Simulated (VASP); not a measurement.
# InSb in VASP: notebook, part 2 of 2

VASP 6.6.1. Earlier steps stand in the parts before.

## 3. Density of states, PBE

This run uses another cell than the first one, of 33.98 Å³/atom, 1.020 times its volume.

POSCAR reads:

```
InSb
1.0
    0.0000000000      3.2391000000      3.2391000000
    3.2391000000      0.0000000000      3.2391000000
    3.2391000000      3.2391000000      0.0000000000
In Sb
1 1
Direct
    0.0000000000      0.0000000000      0.0000000000
    0.7500000000      0.7500000000      0.7500000000
```

INCAR.step1 reads:

```
  PREC = Accurate
  ENCUT = 520
  EDIFF = 1E-7
  ISMEAR = -1
  SIGMA = 0.03
  LREAL = False
  LASPH = True
  NELM = 60
  ALGO = Normal
  ISIF = 2
  LWAVE = False
  LCHARG = True
  GGA = PE
  NBANDS = 16
```

KPOINTS.step1 reads:

```
regular mesh
0
Gamma
  10 10 10
```

INCAR.step2 reads:

```
  PREC = Accurate
  ENCUT = 520
  EDIFF = 1E-7
  ISMEAR = -5
  SIGMA = 0.03
  LREAL = False
  LASPH = True
  NELM = 60
  ALGO = Normal
  ISIF = 2
  LWAVE = False
  LCHARG = False
  GGA = PE
  LORBIT = 10
  NBANDS = 16
  NEDOS = 2001
  ICHARG = 11
```

KPOINTS.step2 reads:

```
regular mesh
0
Gamma
  15 15 15
```

Potentials or basis: VASP PAW PBE potentials, release 64 (In_d, Sb).

Started as:

```sh
> cat potpaw_PBE.64/In_d/POTCAR potpaw_PBE.64/Sb/POTCAR > POTCAR
> cp INCAR.step1 INCAR
> cp KPOINTS.step1 KPOINTS
> mpirun -np 1 vasp_std > vasp.out
> cp INCAR.step2 INCAR
> cp KPOINTS.step2 KPOINTS
> mpirun -np 1 vasp_std > vasp.out
```

OUTCAR:

```text
PREC = Accurate
   ENCUT = 520
   EDIFF = 1E-7
   ISMEAR = -5
   LREAL = False
   LASPH = True
   NELM = 60
   ISIF = 2
   GGA = PE
   LORBIT = 10
   ICHARG = 11

 ion  position               nearest neighbor table
   1  0.000  0.000  0.000-   2 2.81   2 2.81   2 2.81   2 2.81
   2  0.750  0.750  0.750-   1 2.81   1 2.81   1 2.81   1 2.81

  LATTYP: Found a face centered cubic cell.
 ALAT       =     6.4782000000

  Lattice vectors:

 A1 = (   0.0000000000,   3.2391000000,   3.2391000000)
 A2 = (   3.2391000000,   0.0000000000,   3.2391000000)
 A3 = (   3.2391000000,   3.2391000000,   0.0000000000)

Analysis of symmetry for initial positions (statically):
=====================================================================
 Subroutine PRICEL returns:
 Original cell was already a primitive cell.

 Routine SETGRP: Setting up the symmetry group for a
 face centered cubic supercell.

 Subroutine GETGRP returns: Found 24 space group operations
 (whereof 24 operations were pure point group operations)
 out of a pool of 48 trial point group operations.

The static configuration has the point symmetry T_d .

Analysis of symmetry for dynamics (positions and initial velocities):
=====================================================================
 Subroutine PRICEL returns:
 Original cell was already a primitive cell.

 Routine SETGRP: Setting up the symmetry group for a
 face centered cubic supercell.

 Subroutine GETGRP returns: Found 24 space group operations
 (whereof 24 operations were pure point group operations)
 out of a pool of 48 trial point group operations.

The dynamic configuration has the point symmetry T_d .

 Subroutine INISYM returns: Found 24 space group operations
 (whereof 24 operations are pure point group operations),
 and found     1 'primitive' translations

----------------------------------------------------------------------------------------

                                     Primitive cell

  volume of cell :      67.9678

  direct lattice vectors                    reciprocal lattice vectors
     0.000000000  3.239100000  3.239100000    -0.154363867  0.154363867  0.154363867
     3.239100000  0.000000000  3.239100000     0.154363867 -0.154363867  0.154363867
     3.239100000  3.239100000  0.000000000     0.154363867  0.154363867 -0.154363867

  length of vectors
     4.580779150  4.580779150  4.580779150     0.267366060  0.267366060  0.267366060

  position of ions in fractional coordinates (direct lattice)
     0.000000000  0.000000000  0.000000000
     0.750000000  0.750000000  0.750000000

  ion indices of the primitive-cell ions
   primitive index   ion index
                 1           1
                 2           2

----------------------------------------------------------------------------------------

 KPOINTS: regular mesh

Automatic generation of k-mesh.
 Grid dimensions read from file:
 generate k-points for:   15   15   15

 Generating k-lattice:

  Cartesian coordinates                     Fractional coordinates (reciprocal lattice)
    -0.010290924  0.010290924  0.010290924     0.066666667  0.000000000  0.000000000
     0.010290924 -0.010290924  0.010290924     0.000000000  0.066666667  0.000000000
     0.010290924  0.010290924 -0.010290924     0.000000000  0.000000000  0.066666667

  Length of vectors
     0.017824404  0.017824404  0.017824404

  Shift w.r.t. Gamma in fractional coordinates (k-lattice)
     0.000000000  0.000000000  0.000000000

 TETIRR: Found    484 inequivalent tetrahedra from    20250

 Subroutine IBZKPT returns following result:
 ===========================================

 Found    120 irreducible k-points:

 Following reciprocal coordinates:
            Coordinates               Weight
  0.000000  0.000000  0.000000      1.000000
  0.066667  0.000000  0.000000      8.000000
  0.133333  0.000000  0.000000      8.000000
  0.200000  0.000000  0.000000      8.000000
  0.266667  0.000000  0.000000      8.000000
  0.333333  0.000000  0.000000      8.000000
[... 16 lines left out ...]
  0.133333  0.133333  0.000000      6.000000
  0.200000  0.133333  0.000000     24.000000
 [... further k-points ...]
   k-points           NKPTS =    120   k-points in BZ     NKDIM =    120   number of bands    NBANDS=     16
   number of dos      NEDOS =   2001   number of ions     NIONS =      2
   total plane-waves  NPLWV =  46656
   dimension x,y,z NGX =    36 NGY =   36 NGZ =   36
   dimension x,y,z NGXF=    72 NGYF=   72 NGZF=   72
   ions per type =               1   1
   NGX,Y,Z   is equivalent  to a cutoff of  13.07, 13.07, 13.07 a.u.
   NGXF,Y,Z  is equivalent  to a cutoff of  26.13, 26.13, 26.13 a.u.
 SYSTEM =  unknown system
   PREC   = accura    normal or accurate (medium, high low for compatibility)
   ISTART =      0    job   : 0-new  1-cont  2-samecut
   ICHARG =     11    charge: 1-file 2-atom 10-const
   ISPIN  =      1    spin polarized calculation?
   LNONCOLLINEAR =      F non collinear calculations
   LSORBIT =      F    spin-orbit coupling
   LASPH  =      T    aspherical Exc in radial PAW
   ENCUT  =  520.0 eV  38.22 Ry    6.18 a.u.   8.52  8.52  8.52*2*pi/ulx,y,z
   NELM   =     60;   NELMIN=  2; NELMDL=  0     # of ELM steps
   EDIFF  = 0.1E-06   stopping-criterion for ELM
   LREAL  =      F    real-space projection
   EDIFFG = 0.1E-05   stopping-criterion for IOM
   NSW    =      0    number of steps for IOM
   IBRION =     -1    ionic relax: 0-MD 1-quasi-New 2-CG
   NFREE  =      0    steps in history (QN), initial steepest desc. (CG)
   ISIF   =      2    stress and relaxation
   ISYM   =      2    0-nonsym 1-usesym 2-fastsym
   POTIM  = 0.5000    time-step for ionic-motion
   TEBEG  =    0.0;   TEEND  =   0.0 temperature during run
   PSTRESS=    0.0 pullay stress
   NELECT =      18.0000    total number of electrons
   NUPDOWN=      -1.0000    fix difference up-down
   EMIN   =  10.00;   EMAX   =-10.00  energy-range for DOS
   EFERMI =   0.00;   METHOD = LEGACY
   ISMEAR =    -5;   SIGMA  =   0.03  broadening in eV -4-tet -1-fermi 0-gaus
   EFERMI_NEDOS =   21; number of points for ismear=-14 and -15
   IALGO  =     38    algorithm
   IMIX   =      4    mixing-type and parameters
     AMIX     =   0.40;   BMIX     =  1.00
     AMIX_MAG =   1.60;   BMIX_MAG =  1.00
  volume/ion in A,a.u.               =      33.98       229.33
  Fermi-wavevector in a.u.,A,eV,Ry     =   1.051311  1.986690 15.037912  1.105255
  Thomas-Fermi vector in A             =   2.186349
   LORBIT       =     10    0 simple, 1 ext, 2 COOP (PROOUT), +10 PAW based schemes
   GGA     = PE    functional components
   LHFCALC =     F    Hartree Fock is set to
   AEXX    =    0.0000 exact exchange contribution
   IVDW    =     0    specifies the selected vdW correction
   LEPSILON=     F    determine dielectric tensor
   LRPA    =     F    only Hartree local field effects (RPA)
 non-spin polarized calculation
 Fermi weights with tetrahedron method with Bloechl corrections
  energy-cutoff  :      520.00
  volume of cell :       67.97
 maximum number of plane-waves:      1853
 NGX is ok and might be reduce to    36

 number of electron      17.9999993 magnetization

 Free energy of the ion-electron system (eV)
  ---------------------------------------------------
  ext. energy  EPLUGINS =         0.00000000
  ---------------------------------------------------
  free energy    TOTEN  =        -6.90754367 eV

  energy without entropy =       -6.90754367  energy(sigma->0) =       -6.90754367

 E-fermi :   5.1093     XC(G=0):  -8.6873

 val. band max:        5.1092917606   @ k =   0.0000   0.0000   0.0000
 cond. band min:       5.1092919553   @ k =   0.0000   0.0000   0.0000
 fundamental gap:      0.0000001947
 Fermi energy:         5.1092720184

 k-point     1 :       0.0000    0.0000    0.0000
  band No.  band energies     occupation
      1      -9.4977      2.00000
      2      -9.4977      2.00000
      3      -9.4977      2.00000
      4      -9.4112      2.00000
      5      -9.4112      2.00000
      6      -5.6106      2.00000
[... 8 lines left out ...]
     15      13.3903      0.00000
     16      13.3903      0.00000
[... 419 lines left out ...]
 k-point    24 :       0.2000    0.1333    0.0000
  band No.  band energies     occupation
      1      -9.5197      2.00000
      2      -9.4872      2.00000
      3      -9.4867      2.00000
      4      -9.4150      2.00000
      5      -9.4090      2.00000
      6      -5.2520      2.00000
[... 8 lines left out ...]
     15      12.5753      0.00000
     16      13.4308      0.00000

 [... further k-points ...]
[... 5 lines left out ...]
  --------------------------------------------------------------------------------------
  -------------------------------------------------------------------------------------
  Total        1.3302714      1.3302714      1.3302714      0.0000000     -0.0000000      0.0000000
  in kB       31.3579575     31.3579575     31.3579575      0.0000000     -0.0000000      0.0000000
  external PRESSURE =      31.3579575 kB  Pullay stress =       0.0000000 kB

 VOLUME and BASIS-vectors are now :
 -----------------------------------------------------------------------------
  energy-cutoff  :      520.00
  volume of cell :       67.97
      direct lattice vectors                 reciprocal lattice vectors
     0.000000000  3.239100000  3.239100000    -0.154363867  0.154363867  0.154363867
     3.239100000  0.000000000  3.239100000     0.154363867 -0.154363867  0.154363867
     3.239100000  3.239100000  0.000000000     0.154363867  0.154363867 -0.154363867

 POSITION                                       TOTAL-FORCE (eV/Angst)
 -----------------------------------------------------------------------------------
      0.00000      0.00000      0.00000         0.000000      0.000000      0.000000
      4.85865      4.85865      4.85865        -0.000000     -0.000000     -0.000000
 -----------------------------------------------------------------------------------
    total drift:                                0.000000      0.000000      0.000000

  FREE ENERGIE OF THE ION-ELECTRON SYSTEM (eV)
  ---------------------------------------------------
  free  energy   TOTEN  =        -6.9075436655 eV

  energy  without entropy=       -6.9075436655  energy(sigma->0) =       -6.90754367

 total charge

# of ion       s       p       d       tot
------------------------------------------
    1        0.872   0.717   9.865  11.454
    2        1.135   1.339   0.020   2.494
--------------------------------------------------
tot          2.007   2.057   9.885  13.949
```

Run time: 86 s. Hardware: 1 thread of Intel Xeon Platinum 8488C (Sapphire Rapids), shared host; peak memory 0.29 GiB.

Results:

| Property | Result |
| --- | --- |
| Valence electrons inside the program's atomic spheres | In 11.45; Sb 2.49 |

Caveat: spin-orbit coupling is left out, which moves the levels of the heavy elements; tetrahedron occupations give inexact forces and stress in metals.

## 4. Electric field gradients, PBE (equal xx and yy strain of -2 %)

INCAR reads:

```
SYSTEM = InSb
PREC = Accurate
ENCUT = 520
EDIFF = 1E-8
ISMEAR = -1
SIGMA = 0.03
LREAL = .False.
LASPH = .True.
NELM = 80
ALGO = Normal
ISIF = 2
LWAVE = .False.
LCHARG = .False.
GGA = PE
LEFG = .True.
NBANDS = 16
```

KPOINTS reads:

```
regular mesh
0
Gamma
  10 10 10
  0 0 0
```

POSCAR reads:

```
InSb
1.0
    0.0000000000      3.1743180000      3.2391000000
    3.1743180000      0.0000000000      3.2391000000
    3.1743180000      3.1743180000      0.0000000000
In Sb
1 1
Direct
    0.0000000000      0.0000000000      0.0000000000
    0.7500000000      0.7500000000      0.7500000000
```

Potentials or basis: VASP PAW PBE potentials, release 64 (In_d, Sb).

Started as:

```sh
> cat potpaw_PBE.64/In_d/POTCAR potpaw_PBE.64/Sb/POTCAR > POTCAR
> mpirun -np 1 vasp_std > vasp.out
```

OUTCAR:

```text
SYSTEM = InSb
   PREC = Accurate
   ENCUT = 520
   EDIFF = 1E-8
   ISMEAR = -1
   LREAL = .False.
   LASPH = .True.
   NELM = 80
   ISIF = 2
   GGA = PE

 ion  position               nearest neighbor table
   1  0.000  0.000  0.000-   2 2.77   2 2.77   2 2.77   2 2.77
   2  0.750  0.750  0.750-   1 2.77   1 2.77   1 2.77   1 2.77

  LATTYP: Found a body centered tetragonal cell.
 ALAT       =     4.4891635669
 C/A-ratio  =     1.4430750636

  Lattice vectors:

 A1 = (  -3.1743180000,   0.0000000000,   3.2391000000)
 A2 = (   3.1743180000,   0.0000000000,   3.2391000000)
[... 669 lines left out ...]
  free  energy   TOTEN  =        -6.8331986973 eV

  energy  without entropy=       -6.8330674905  energy(sigma->0) =       -6.83313309

 Electric field gradients (V/A^2)
---------------------------------------------------------------------
 ion       V_xx      V_yy      V_zz      V_xy      V_xz      V_yz
---------------------------------------------------------------------
   1       2.720     2.720    -5.440    -0.001    -0.000    -0.000
   2      -2.862    -2.862     5.723    -0.000    -0.000    -0.000
---------------------------------------------------------------------

 Electric field gradients after diagonalization (V/A^2)
 (convention: |V_zz| > |V_xx| > |V_yy|)
----------------------------------------------------------------------
 ion       V_xx      V_yy      V_zz     asymmetry (V_yy - V_xx)/ V_zz
----------------------------------------------------------------------
   1       2.720     2.719    -5.440       0.000
   2      -2.862    -2.861     5.723       0.000
----------------------------------------------------------------------

           NMR quadrupolar parameters

 Cq : quadrupolar parameter    Cq=e*Q*V_zz/h
 eta: asymmetry parameters     (V_yy - V_xx)/ V_zz
 Q  : nuclear electric quadrupole moment in mb (millibarn)
----------------------------------------------------------------------
 ion       Cq(MHz)       eta       Q (mb)
----------------------------------------------------------------------
   1      -0.013       0.000       1.000
   2       0.014       0.000       1.000
----------------------------------------------------------------------
```

stdout:

```text
POSCAR found type information on POSCAR InSb
 POSCAR found :  2 types and       2 ions
 scaLAPACK will be used
 LDA part: xc-table for (Slater+PW92), standard interpolation
 POSCAR, INCAR and KPOINTS ok, starting setup
 FFT: planning ... GRIDC
 FFT: planning ... GRID_SOFT
 FFT: planning ... GRID
 WAVECAR not read
 entering main loop
ion   1

ion   2
```

Run time: 4 min. Hardware: 1 thread of AMD EPYC 7R43 (Zen 3), shared host; peak memory 0.23 GiB.

Results:

| Item | Value |
| --- | --- |
| Free energy | -6.8332 eV |
| Pressure | 5.4 GPa |

Electric field gradients, principal values (V/Å²):
| atom | least | middle | greatest (by size) |
| --- | --- | --- | --- |
| 1 In | 2.719 | 2.720 | -5.440 |
| 2 Sb | -2.861 | -2.862 | 5.723 |

Caveat: the cell differs from its parent crystal (equal xx and yy strain of -2 %); without QUAD_EFG the Cq values of the log hold for a quadrupole moment of 1 mb, not for the nuclei; spin-orbit coupling is left out, which moves the levels of the heavy elements.

## 5. Overview

```tsv
task	cell	k mesh for the DOS	occupations for the DOS	pressure (GPa)
electric field gradients	a = 4.550 Å, angles 60.0°, 2 atoms	-	-	4.2
density of states	a = 4.581 Å, angles 60.0°, 2 atoms	15 × 15 × 15	tetrahedron	-
electric field gradients	a = 4.535, b = 4.535, c = 4.489 Å, angles 60.3, 60.3, 59.3°, 2 atoms	-	-	5.4
```

Alike in all rows: level PBE; potentials or basis VASP PAW PBE potentials, release 64 (In_d, Sb); no spin polarisation; k mesh 10 × 10 × 10; cutoff (eV) 520; smearing fermi-dirac 0.03 eV.

Caveats: spin-orbit coupling is left out, which moves the levels of the heavy elements; tetrahedron occupations give inexact forces and stress in metals (some runs).

Total energies depend on the potentials used, so only differences within one code and one set of settings carry meaning.
